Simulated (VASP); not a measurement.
# Al9N in VASP: notebook

Al9N is run at these levels: PBE; tasks: single point.

Everything below comes from runs of VASP 6.6.1. Logs are shortened: lines on timing, memory, paths and dates and some standing lists are left out, and cuts for length are marked.

**1. The cell of the first run**

The cell holds a slab with vacuum, 10 atoms: a = 2.854 Å, b = 2.854 Å, c = 34.261 Å, α = 90.00°, β = 90.00°, γ = 120.00°.

**2. Single point, PBE**

Contents of INCAR:

```
SYSTEM = Al9N
  PREC = Accurate
  ENCUT = 520
  EDIFF = 1E-6
  ISMEAR = 0
  SIGMA = 0.1
  LREAL = .False.
  LASPH = .True.
  NELM = 80
  ALGO = Normal
  ISIF = 2
  LWAVE = .False.
  LCHARG = .False.
  LDIPOL = .True.
  IDIPOL = 3
  DIPOL = 0.5 0.5 0.422
  GGA = PE
  NBANDS = 27
```

Contents of KPOINTS:

```
Automatic mesh
0
Gamma
  9 9 1
  0 0 0
```

Contents of POSCAR:

```
Al9N
1.0
    2.8535431553      0.0000000000      0.0000000000
   -1.4267715776      2.4712408633      0.0000000000
    0.0000000000      0.0000000000     34.2605581613
Al N
9 1
Direct
    0.3333333333      0.6666666667      0.1167523302
    0.0000000000      0.0000000000      0.1852090271
    0.6666666667      0.3333333333      0.2536657239
    0.0000000000      0.0000000000      0.3221224208
    0.3333333333      0.6666666667      0.3899858396
    0.0000000000      0.0000000000      0.4578168550
    0.6666666667      0.3333333333      0.5268325041
    0.0000000000      0.0000000000      0.5950901740
    0.3333333333      0.6666666667      0.6643370506
    0.3333333333      1.0000000000      0.7070742496
```

Potentials or basis: VASP PAW PBE potentials, release 64 (Al, N).

Started as:

```sh
$ cat potpaw_PBE.64/Al/POTCAR potpaw_PBE.64/N/POTCAR > POTCAR
$ mpirun -np 1 vasp_std > vasp.out
```

OUTCAR:

```text
SYSTEM = Al9N
   PREC = Accurate
   ENCUT = 520
   EDIFF = 1E-6
   ISMEAR = 0
   LREAL = .False.
   LASPH = .True.
   NELM = 80
   ISIF = 2
   GGA = PE

 ion  position               nearest neighbor table
   1  0.333  0.667  0.117-   2 2.87   2 2.87   2 2.87
   2  0.000  0.000  0.185-   3 2.87   3 2.87   3 2.87   1 2.87   1 2.87   1 2.87
   3  0.667  0.333  0.254-   2 2.87   2 2.87   2 2.87   4 2.87   4 2.87   4 2.87
   4  0.000  0.000  0.322-   5 2.85   5 2.85   5 2.85   3 2.87   3 2.87   3 2.87
   5  0.333  0.667  0.390-   6 2.85   6 2.85   6 2.85   4 2.85   4 2.85   4 2.85
   6  0.000  0.000  0.458-   5 2.85   5 2.85   5 2.85   7 2.88   7 2.88   7 2.88
   7  0.667  0.333  0.527-   8 2.86   8 2.86   8 2.86   6 2.88   6 2.88   6 2.88
   8  0.000  0.000  0.595-   7 2.86   7 2.86   7 2.86   9 2.89   9 2.89   9 2.89
   9  0.333  0.667  0.664-  10 1.75  10 2.40   8 2.89   8 2.89   8 2.89
  10  0.333  0.000  0.707-   9 1.75   9 2.40

  LATTYP: Found a hexagonal cell.
 ALAT       =     2.8535431553
 C/A-ratio  =    12.0063220693

  Lattice vectors:

 A1 = (   2.8535431553,   0.0000000000,   0.0000000000)
 A2 = (  -1.4267715776,   2.4712408633,   0.0000000000)
 A3 = (   0.0000000000,   0.0000000000,  34.2605581613)

Analysis of symmetry for initial positions (statically):
=====================================================================
 Subroutine PRICEL returns:
 Original cell was already a primitive cell.

 Routine SETGRP: Setting up the symmetry group for a
 hexagonal supercell.

 Subroutine GETGRP returns: Found  1 space group operations
 (whereof  1 operations were pure point group operations)
 out of a pool of 24 trial point group operations.

The static configuration has the point symmetry C_1 .

Analysis of symmetry for dynamics (positions and initial velocities):
=====================================================================
 Subroutine PRICEL returns:
 Original cell was already a primitive cell.

 Routine SETGRP: Setting up the symmetry group for a
 hexagonal supercell.

 Subroutine GETGRP returns: Found  1 space group operations
 (whereof  1 operations were pure point group operations)
 out of a pool of 24 trial point group operations.

The dynamic configuration has the point symmetry C_1 .

 Subroutine INISYM returns: Found  1 space group operations
[... 125 lines left out ...]
   NUPDOWN=      -1.0000    fix difference up-down
   EMIN   =  10.00;   EMAX   =-10.00  energy-range for DOS
   EFERMI =   0.00;   METHOD = LEGACY
   ISMEAR =     0;   SIGMA  =   0.10  broadening in eV -4-tet -1-fermi 0-gaus
   EFERMI_NEDOS =   21; number of points for ismear=-14 and -15
   IALGO  =     38    algorithm
   IMIX   =      4    mixing-type and parameters
     AMIX     =   0.40;   BMIX     =  1.00
     AMIX_MAG =   1.60;   BMIX_MAG =  1.00
  volume/ion in A,a.u.               =      24.16       163.04
  Fermi-wavevector in a.u.,A,eV,Ry     =   0.834501  1.576978  9.474986  0.696392
  Thomas-Fermi vector in A             =   1.947903
   LORBIT       =      0    0 simple, 1 ext, 2 COOP (PROOUT), +10 PAW based schemes
   GGA     = PE    functional components
   LHFCALC =     F    Hartree Fock is set to
   AEXX    =    0.0000 exact exchange contribution
   IVDW    =     0    specifies the selected vdW correction
   LEPSILON=     F    determine dielectric tensor
   LRPA    =     F    only Hartree local field effects (RPA)
 non-spin polarized calculation
 Gauss-broadening in eV      SIGMA  =   0.10
  energy-cutoff  :      520.00
  volume of cell :      241.60
 maximum number of plane-waves:      6547
 NGX is ok and might be reduce to    24

 number of electron      31.9999999 magnetization

 dipolmoment           0.000000      0.000000      0.164930 electrons x Angstroem

 Free energy of the ion-electron system (eV)
  ---------------------------------------------------
  ext. energy  EPLUGINS =         0.00000000
  ---------------------------------------------------
  free energy    TOTEN  =       -38.41928274 eV

  energy without entropy =      -38.38397788  energy(sigma->0) =      -38.40163031

 E-fermi :   2.7209     XC(G=0):  -7.1176

 val. band max:        2.7192400109   @ k =  -0.4444   0.3333   0.0000
 cond. band min:       2.7305135210   @ k =   0.4444   0.1111   0.0000
 fundamental gap:      0.0112735101
 Fermi energy:         2.7209057037

 k-point     1 :       0.0000    0.0000    0.0000
  band No.  band energies     occupation
      1     -11.6580      2.00000
      2      -8.3361      2.00000
      3      -8.0578      2.00000
      4      -7.6735      2.00000
      5      -7.0775      2.00000
      6      -6.3373      2.00000
[... 709 lines left out ...]
     26       6.2628      0.00000
     27       6.6366      0.00000

 [... further k-points ...]

------------------------ aborting loop because EDIFF is reached ----------------------------------------

 vacuum level on the upper side and lower side of the slab       (xc-potential included)         1.990        -2.125

  FORCE on cell =-STRESS in cart. coord.  units (eV):
  Direction    XX          YY          ZZ          XY          YZ          ZX
  --------------------------------------------------------------------------------------
  -------------------------------------------------------------------------------------
  Total       -0.9793317     -0.5684736      0.4978504     -0.4538175      3.1240789     -1.6303709
  in kB       -6.4945105     -3.7698748      3.3015318     -3.0095244     20.7175610    -10.8119253
  external PRESSURE =      -2.3209512 kB  Pullay stress =       0.0000000 kB

 VOLUME and BASIS-vectors are now :
 -----------------------------------------------------------------------------
  energy-cutoff  :      520.00
  volume of cell :      241.60
      direct lattice vectors                 reciprocal lattice vectors
     2.853543155  0.000000000  0.000000000     0.350441520  0.202327506  0.000000000
    -1.426771578  2.471240863  0.000000000     0.000000000  0.404655012  0.000000000
     0.000000000  0.000000000 34.260558161     0.000000000  0.000000000  0.029188083

 POSITION                                       TOTAL-FORCE (eV/Angst)
 -----------------------------------------------------------------------------------
     -0.00000      1.64749      4.00000         0.000635      0.002138     -0.081621
      0.00000      0.00000      6.34536         0.000236     -0.001205      0.041112
      1.42677      0.82375      8.69073        -0.003898     -0.000329     -0.030434
      0.00000      0.00000     11.03609         0.004484      0.002541      0.006565
     -0.00000      1.64749     13.36113        -0.008125      0.009278      0.031511
      0.00000      0.00000     15.68506         0.016534     -0.001913      0.112560
      1.42677      0.82375     18.04958         0.011564      0.000753     -0.169765
      0.00000      0.00000     20.38812        -0.100611     -0.017309      0.188494
     -0.00000      1.64749     22.76056         1.280389     -2.183493     -0.120569
      0.95118      0.00000     24.22476        -1.201209      2.189538      0.022147
 -----------------------------------------------------------------------------------
    total drift:                                0.000233     -0.000004     -0.000286

  FREE ENERGIE OF THE ION-ELECTRON SYSTEM (eV)
  ---------------------------------------------------
  free  energy   TOTEN  =       -38.4192827411 eV

  energy  without entropy=      -38.3839778802  energy(sigma->0) =      -38.40163031

 vacuum level on the upper side and lower side of the slab        10.977         6.770
```

OSZICAR:

```text
N       E                     dE             d eps       ncg     rms          rms(c)
DAV:   1     0.872190432831E+02    0.87219E+02   -0.11062E+04  2214   0.923E+02
DAV:   2    -0.281957564596E+02   -0.11541E+03   -0.10700E+03  2946   0.151E+02
DAV:   3    -0.414652638242E+02   -0.13270E+02   -0.12611E+02  3099   0.432E+01
[... 32 lines left out ...]
DAV:  36    -0.384192753088E+02   -0.18055E-05   -0.15004E-07  1624   0.201E-03    0.580E-03
DAV:  37    -0.384192790275E+02   -0.37187E-05   -0.13333E-06  1868   0.350E-03    0.282E-03
DAV:  38    -0.384192810509E+02   -0.20234E-05   -0.83449E-07  1876   0.301E-03    0.155E-03
DAV:  39    -0.384192823958E+02   -0.13449E-05   -0.57503E-07  1901   0.245E-03    0.105E-03
DAV:  40    -0.384192827411E+02   -0.34534E-06   -0.10250E-07  1683   0.125E-03
   1 F= -.38419283E+02 E0= -.38401630E+02  d E =-.353049E-01
```

It took 26 min on 1 thread of Intel Xeon Platinum 8375C at 2.90GHz (Ice Lake), shared host; peak memory 0.49 GiB.

What came out:

```
Free energy            : -38.4193 eV
Largest force          : 2.534 eV/Å
Band gap on the k mesh : zero (bands 16 and 17 overlap by 2.37 eV)
```

Forces in eV/Å, atoms in the order of the input:
```
Al   0.001  0.002 -0.082
Al   0.000 -0.001  0.041
Al  -0.004  0.000 -0.030
Al   0.004  0.003  0.007
Al  -0.008  0.009  0.032
Al   0.017 -0.002  0.113
Al   0.012  0.001 -0.170
Al  -0.101 -0.017  0.188
Al   1.280 -2.183 -0.121
N   -1.201  2.190  0.022
```

(Part 1 of 2 ends here.)
